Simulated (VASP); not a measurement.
# ScAl3N4 (Cm) in VASP: single point with PBE

Aim: the single point of ScAl3N4 with PBE.

Everything below comes from runs of VASP 6.6.1. Logs are shortened: lines on timing, memory, paths and dates and some standing lists are left out, and cuts for length are marked.

## 1. The cell of the first run

The structure is monoclinic, space group Cm (No. 8). The conventional cell has a = 11.242 Å, b = 6.470 Å, c = 10.158 Å, α = 90.00°, β = 90.09°, γ = 90.00°. Al (site symmetry m) has 4 N at 1.93 to 1.96 Å within 2.6 Å. Within 2.5 Å of Al (site symmetry 1) lie 4 N at 1.89 to 1.96 Å. Within 2.5 Å of Al (site symmetry 1) lie 4 N at 1.90 to 1.98 Å. Al (site symmetry 1) has 4 N at 1.88 to 1.94 Å within 2.5 Å. Al (site symmetry 1) has 4 N at 1.89 to 1.95 Å within 2.5 Å. Within 2.5 Å of Al (site symmetry m) lie 4 N at 1.90 to 1.97 Å. Within 2.5 Å of Al (site symmetry m) lie 4 N at 1.90 to 1.98 Å. Within 2.5 Å of Al (site symmetry m) lie 4 N at 1.92 to 1.95 Å.

## 2. Single point, PBE

The input, INCAR:

```
SYSTEM = ScAl3N4
ALGO = Normal ; EDIFF = 1E-6
ENCUT = 520 ; GGA = PE
ISIF = 2 ; ISMEAR = 0
LASPH = .TRUE. ; LCHARG = .FALSE.
LREAL = Auto ; LWAVE = .FALSE.
NBANDS = 102 ; NELM = 100
PREC = Accurate ; SIGMA = 0.01
```

The input, KPOINTS:

```
k-points
0
G
  4 4 3
  0 0 0
```

The input, POSCAR:

```
ScAl3N4
1.0
    6.4856201461     -0.0088032824     -0.0045561160
   -3.2504339393      5.6123101646      0.0045561160
   -0.0070686285      0.0040810745     10.1583297416
Al Sc N
12 4 16
Direct
    0.3371823979      0.1628176021      0.7508036450
    0.1669546886      0.8308198483     -0.0031931558
    0.3281618526      0.6668860940      0.2456873784
    0.1644966953      0.8310984028      0.5021917604
    0.3373812621      0.6744225765      0.7548522848
    0.6691801517      0.3330453114     -0.0031931558
    0.8331139060      0.1718381474      0.2456873784
    0.6689015972      0.3355033047      0.5021917604
    0.8255774235      0.1626187379      0.7548522848
    0.6660727703      0.8339272297      0.0005255137
    0.8381444435      0.6618555565      0.2458323240
    0.8333016073      0.6666983927      0.7522759929
    0.1661335575      0.3338664425     -0.0110227665
    0.3373584061      0.1626415939      0.2473048655
    0.1624364416      0.3375635584      0.5018547283
    0.6658594658      0.8341405342      0.4922897257
    0.1602073099      0.3397926901      0.1976834469
    0.3406359341      0.1593640659      0.4535568370
    0.1660271286      0.3339728714      0.7138448543
    0.3449886905      0.1550113095      0.9404478921
    0.1568898302      0.8140719819      0.1833514388
    0.3212648555      0.6784815406      0.4330231533
    0.1645409164      0.8301314522      0.6930922541
    0.3456688944      0.6894735759      0.9406611494
    0.6859280181      0.3431101698      0.1833514388
    0.8215184594      0.1787351445      0.4330231533
    0.6698685478      0.3354590836      0.6930922541
    0.8105264241      0.1543311056      0.9406611494
    0.6680592865      0.8319407135      0.1940217309
    0.8435982812      0.6564017188      0.4363586610
    0.6672271952      0.8327728048      0.6995828444
    0.8327935611      0.6672064389      0.9413071778
```

Potentials or basis: VASP PAW PBE potentials, release 64 (Al, Sc_sv, N).

Run with:

```bash
> cat potpaw_PBE.64/Al/POTCAR potpaw_PBE.64/Sc_sv/POTCAR potpaw_PBE.64/N/POTCAR > POTCAR
> mpirun -np 1 vasp_std > vasp.out
```

OUTCAR:

```text
SYSTEM = ScAl3N4
   EDIFF = 1E-6
   ENCUT = 520
   GGA = PE
   ISIF = 2
   ISMEAR = 0
   LASPH = .TRUE.
   LREAL = Auto
   NELM = 100
   PREC = Accurate

 ion  position               nearest neighbor table
   1  0.337  0.163  0.751-  20 1.93  23 1.96  27 1.96  19 1.96  13 3.09   6 3.12   2 3.12   4 3.14
                             8 3.14   9 3.17   5 3.17  15 3.20  12 3.24  12 3.24   9 3.32   5 3.32
   2  0.167  0.831  0.997-  24 1.89  21 1.90  20 1.91  32 1.96   5 3.07  12 3.11   1 3.12   3 3.12
                            11 3.13  14 3.15   6 3.22  13 3.22  10 3.23   6 3.25  10 3.26  13 3.27
   3  0.328  0.667  0.246-  17 1.90  21 1.90  22 1.91  29 1.98   2 3.12  10 3.13  16 3.14  11 3.16
                            14 3.19  15 3.19   4 3.19   7 3.20  13 3.21   7 3.27  14 3.30  11 3.32
   4  0.164  0.831  0.502-  22 1.88  18 1.91  30 1.92  23 1.94   1 3.14  12 3.15   5 3.16  11 3.18
                            14 3.19   3 3.19  15 3.19   8 3.21  16 3.24  16 3.25   8 3.26  15 3.29
   5  0.337  0.674  0.755-  24 1.89  31 1.93  23 1.95  19 1.95  13 3.05   2 3.07  10 3.10   9 3.16
                             4 3.16   1 3.17  15 3.19  12 3.24  16 3.24  12 3.24   9 3.31   1 3.32
   6  0.669  0.333  0.997-  28 1.89  25 1.90  20 1.91  32 1.96   9 3.07  12 3.11   1 3.12   7 3.12
                            11 3.13  14 3.15   2 3.22  13 3.22  10 3.23   2 3.25  10 3.26  13 3.27
   7  0.833  0.172  0.246-  17 1.90  25 1.90  26 1.91  29 1.98   6 3.12  10 3.13  16 3.14  11 3.16
                            14 3.19  15 3.19   8 3.19   3 3.20  13 3.21   3 3.27  14 3.30  11 3.32
   8  0.669  0.336  0.502-  26 1.88  18 1.91  30 1.92  27 1.94   1 3.14  12 3.15   9 3.16  11 3.18
                            14 3.19   7 3.19  15 3.19   4 3.21  16 3.24  16 3.25   4 3.26  15 3.29
   9  0.826  0.163  0.755-  28 1.89  31 1.93  27 1.95  19 1.95  13 3.05   6 3.07  10 3.10   5 3.16
[... 17 lines left out ...]
  19  0.166  0.334  0.714-   5 1.95   9 1.95   1 1.96  15 2.15
  20  0.345  0.155  0.940-   6 1.91   2 1.91   1 1.93  13 2.07
  21  0.157  0.814  0.183-   2 1.90  11 1.90   3 1.90  14 2.06
  22  0.321  0.678  0.433-   4 1.88   3 1.91  16 2.03  15 2.04
[... 8 lines left out ...]
  31  0.667  0.833  0.700-   9 1.93   5 1.93  12 1.94  16 2.11
  32  0.833  0.667  0.941-  12 1.92   2 1.96   6 1.96  10 1.97

  LATTYP: Found a base centered monoclinic cell.
 ALAT       =    11.2422305870
 B/A-ratio  =     0.5755416920
 C/A-ratio  =     0.9035869654
 COS(beta)  =    -0.0016140284

  Lattice vectors:

 A1 = (   3.2504339393,  -5.6123101646,  -0.0045561160)
 A2 = (   6.4856201461,  -0.0088032824,  -0.0045561160)
 A3 = (  -0.0070686285,   0.0040810745,  10.1583297416)

Analysis of symmetry for initial positions (statically):
=====================================================================
 Subroutine PRICEL returns:
 Original cell was already a primitive cell.

 Routine SETGRP: Setting up the symmetry group for a
 base centered monoclinic supercell.

 Subroutine GETGRP returns: Found  2 space group operations
 (whereof  1 operations were pure point group operations)
 out of a pool of  4 trial point group operations.

The static configuration has the point symmetry C_1 .
 The point group associated with its full space group is C_1h.

Analysis of symmetry for dynamics (positions and initial velocities):
=====================================================================
 Subroutine PRICEL returns:
 Original cell was already a primitive cell.

 Routine SETGRP: Setting up the symmetry group for a
 base centered monoclinic supercell.

 Subroutine GETGRP returns: Found  2 space group operations
 (whereof  1 operations were pure point group operations)
 out of a pool of  4 trial point group operations.

The dynamic configuration has the point symmetry C_1 .
 The point group associated with its full space group is C_1h.

 Subroutine INISYM returns: Found  2 space group operations
 (whereof  1 operations are pure point group operations),
 and found     1 'primitive' translations

----------------------------------------------------------------------------------------

                                     Primitive cell

  volume of cell :     369.4653

  direct lattice vectors                    reciprocal lattice vectors
     6.485620146 -0.008803282 -0.004556116     0.154308616  0.089369551  0.000071471
    -3.250433939  5.612310165  0.004556116     0.000241993  0.178319957 -0.000071471
    -0.007068629  0.004081075 10.158329742     0.000069100 -0.000039895  0.098441444

  length of vectors
[... 73 lines left out ...]
 KPOINTS: k-points

Automatic generation of k-mesh.
 Grid dimensions read from file:
 generate k-points for:    4    4    3

 Generating k-lattice:

  Cartesian coordinates                     Fractional coordinates (reciprocal lattice)
     0.038577154  0.022342388  0.000017868     0.250000000  0.000000000  0.000000000
     0.000060498  0.044579989 -0.000017868     0.000000000  0.250000000 -0.000000000
     0.000023033 -0.000013298  0.032813815    -0.000000000  0.000000000  0.333333333

  Length of vectors
     0.044580034  0.044580034  0.032813826

  Shift w.r.t. Gamma in fractional coordinates (k-lattice)
     0.000000000  0.000000000  0.000000000

 Subroutine IBZKPT returns following result:
 ===========================================

 Found     17 irreducible k-points:

 Following reciprocal coordinates:
            Coordinates               Weight
  0.000000  0.000000  0.000000      1.000000
  0.250000 -0.000000  0.000000      4.000000
  0.500000 -0.000000  0.000000      2.000000
  0.250000  0.250000 -0.000000      2.000000
  0.500000  0.250000  0.000000      4.000000
 -0.250000  0.250000 -0.000000      2.000000
[... 9 lines left out ...]
  0.500000  0.500000  0.333333      2.000000
  0.250000 -0.250000  0.333333      2.000000
   k-points           NKPTS =     17   k-points in BZ     NKDIM =     17   number of bands    NBANDS=    102
   number of dos      NEDOS =    301   number of ions     NIONS =     32
   total plane-waves  NPLWV = 184320
   dimension x,y,z NGX =    48 NGY =   48 NGZ =   80
   dimension x,y,z NGXF=    96 NGYF=   96 NGZF=  160
   ions per type =              12   4  16
   NGX,Y,Z   is equivalent  to a cutoff of  12.30, 12.30, 13.09 a.u.
   NGXF,Y,Z  is equivalent  to a cutoff of  24.61, 24.61, 26.18 a.u.
 SYSTEM =  ScAl3N4
   PREC   = accura    normal or accurate (medium, high low for compatibility)
   ISTART =      0    job   : 0-new  1-cont  2-samecut
   ICHARG =      2    charge: 1-file 2-atom 10-const
   ISPIN  =      1    spin polarized calculation?
   LNONCOLLINEAR =      F non collinear calculations
   LSORBIT =      F    spin-orbit coupling
   LASPH  =      T    aspherical Exc in radial PAW
   ENCUT  =  520.0 eV  38.22 Ry    6.18 a.u.  12.06 12.06 18.89*2*pi/ulx,y,z
   NELM   =    100;   NELMIN=  2; NELMDL= -5     # of ELM steps
   EDIFF  = 0.1E-05   stopping-criterion for ELM
   LREAL  =      T    real-space projection
   EDIFFG = 0.1E-04   stopping-criterion for IOM
   NSW    =      0    number of steps for IOM
   IBRION =     -1    ionic relax: 0-MD 1-quasi-New 2-CG
   NFREE  =      0    steps in history (QN), initial steepest desc. (CG)
   ISIF   =      2    stress and relaxation
   ISYM   =      2    0-nonsym 1-usesym 2-fastsym
   POTIM  = 0.5000    time-step for ionic-motion
   TEBEG  =    0.0;   TEEND  =   0.0 temperature during run
   PSTRESS=    0.0 pullay stress
   NELECT =     160.0000    total number of electrons
   NUPDOWN=      -1.0000    fix difference up-down
   EMIN   =  10.00;   EMAX   =-10.00  energy-range for DOS
   EFERMI =   0.00;   METHOD = LEGACY
   ISMEAR =     0;   SIGMA  =   0.01  broadening in eV -4-tet -1-fermi 0-gaus
   EFERMI_NEDOS =   21; number of points for ismear=-14 and -15
   IALGO  =     38    algorithm
   IMIX   =      4    mixing-type and parameters
     AMIX     =   0.40;   BMIX     =  1.00
     AMIX_MAG =   1.60;   BMIX_MAG =  1.00
  volume/ion in A,a.u.               =      11.55        77.91
  Fermi-wavevector in a.u.,A,eV,Ry     =   1.238579  2.340574 20.872387  1.534077
  Thomas-Fermi vector in A             =   2.373098
   LORBIT       =      0    0 simple, 1 ext, 2 COOP (PROOUT), +10 PAW based schemes
   GGA     = PE    functional components
   LHFCALC =     F    Hartree Fock is set to
   AEXX    =    0.0000 exact exchange contribution
   IVDW    =     0    specifies the selected vdW correction
   LEPSILON=     F    determine dielectric tensor
   LRPA    =     F    only Hartree local field effects (RPA)
 non-spin polarized calculation
 Gauss-broadening in eV      SIGMA  =   0.01
  energy-cutoff  :      520.00
  volume of cell :      369.47
 maximum number of plane-waves:      9968
   NGX = 25   NGY = 25   NGZ = 37

 number of electron     160.0000010 magnetization

 Free energy of the ion-electron system (eV)
  ---------------------------------------------------
  ext. energy  EPLUGINS =         0.00000000
  ---------------------------------------------------
  free energy    TOTEN  =      -248.23191699 eV

  energy without entropy =     -248.23191699  energy(sigma->0) =     -248.23191699

 E-fermi :   5.0989     XC(G=0): -10.7372

 val. band max:        4.9394338154   @ k =  -0.0000   0.0000   0.3333
 cond. band min:       8.5389507915   @ k =   0.0000   0.0000   0.0000
 fundamental gap:      3.5995169761
 Fermi energy:         5.0989441977

 k-point     1 :       0.0000    0.0000    0.0000
  band No.  band energies     occupation
      1     -41.9720      2.00000
      2     -41.8842      2.00000
      3     -41.8655      2.00000
      4     -41.8107      2.00000
      5     -20.9162      2.00000
      6     -20.8062      2.00000
[... 1604 lines left out ...]
     91       9.9791      0.00000
     92      10.2069      0.00000
 [bands above 92 left out]

------------------------ aborting loop because EDIFF is reached ----------------------------------------

  FORCE on cell =-STRESS in cart. coord.  units (eV):
  Direction    XX          YY          ZZ          XY          YZ          ZX
  --------------------------------------------------------------------------------------
  -------------------------------------------------------------------------------------
  Total        0.1310962      0.0939073      0.2856295     -0.0322065     -0.0078498      0.0135978
  in kB        0.5684954      0.4072268      1.2386254     -0.1396627     -0.0340405      0.0589665
  external PRESSURE =       0.7381159 kB  Pullay stress =       0.0000000 kB

 VOLUME and BASIS-vectors are now :
 -----------------------------------------------------------------------------
  energy-cutoff  :      520.00
  volume of cell :      369.47
      direct lattice vectors                 reciprocal lattice vectors
     6.485620146 -0.008803282 -0.004556116     0.154308616  0.089369551  0.000071471
    -3.250433939  5.612310165  0.004556116     0.000241993  0.178319957 -0.000071471
    -0.007068629  0.004081075 10.158329742     0.000069100 -0.000039895  0.098441444

 POSITION                                       TOTAL-FORCE (eV/Angst)
 -----------------------------------------------------------------------------------
      1.65230      0.91388      7.62612        -0.000324      0.000187      0.004100
     -1.62477      4.66542     10.12892         0.001798      0.002083     -0.000329
     -0.04107      3.74089      2.49732        -0.004002      0.000900     -0.000333
     -1.63812      4.66498      5.10447         0.000346      0.003000      0.001267
     -0.00938      3.78518      7.66957         0.000946     -0.002079      0.001622
      3.25046      1.86733     10.12436        -0.000905     -0.002599     -0.000329
[... 24 lines left out ...]
      1.61556      4.67076      7.10735        -0.001161      0.000670      0.051863
      3.22582      3.74108      9.56135         0.000830     -0.000479      0.000855
 -----------------------------------------------------------------------------------
    total drift:                                0.003709     -0.002144      0.002542

  FREE ENERGIE OF THE ION-ELECTRON SYSTEM (eV)
  ---------------------------------------------------
  free  energy   TOTEN  =      -248.2319169920 eV

  energy  without entropy=     -248.2319169920  energy(sigma->0) =     -248.23191699
```

It took 23 min on 1 thread of Intel Xeon Platinum 8259CL at 2.50GHz (Skylake/Cascade Lake), shared host; peak memory 0.68 GiB.

Results:

```
Free energy            : -248.2319 eV
Pressure               : 0.1 GPa
Largest force          : 0.087 eV/Å
Band gap on the k mesh : 3.60 eV (least direct gap 3.61 eV)
```

Forces on the atoms (eV/Å):
```
Al   0.000  0.000  0.004
Al   0.002  0.002  0.000
Al  -0.004  0.001  0.000
Al   0.000  0.003  0.001
Al   0.001 -0.002  0.002
Al  -0.001 -0.003  0.000
Al  -0.003  0.003  0.000
Al  -0.002 -0.002  0.001
Al   0.002  0.000  0.002
Al  -0.001  0.000  0.001
Al   0.001 -0.001 -0.001
Al   0.000  0.000  0.001
Sc   0.007 -0.004  0.002
Sc   0.002 -0.001  0.003
Sc   0.008 -0.004  0.019
Sc   0.017 -0.010  0.013
N   -0.056  0.033  0.034
N    0.056 -0.032  0.041
N   -0.001  0.001  0.039
N    0.054 -0.031 -0.018
N   -0.002 -0.061 -0.020
N   -0.064  0.036 -0.047
N    0.000 -0.002 -0.005
N   -0.002  0.063 -0.016
N    0.052  0.033 -0.020
N   -0.063  0.038 -0.047
N    0.002  0.001 -0.005
N   -0.056 -0.030 -0.016
N    0.000  0.000 -0.003
N    0.052 -0.030 -0.017
N   -0.001  0.001  0.052
N    0.001  0.000  0.001
```

Stress tensor (GPa, compression positive):
```
 0.06 -0.01  0.01
-0.01  0.04  0.00
 0.01  0.00  0.12
```
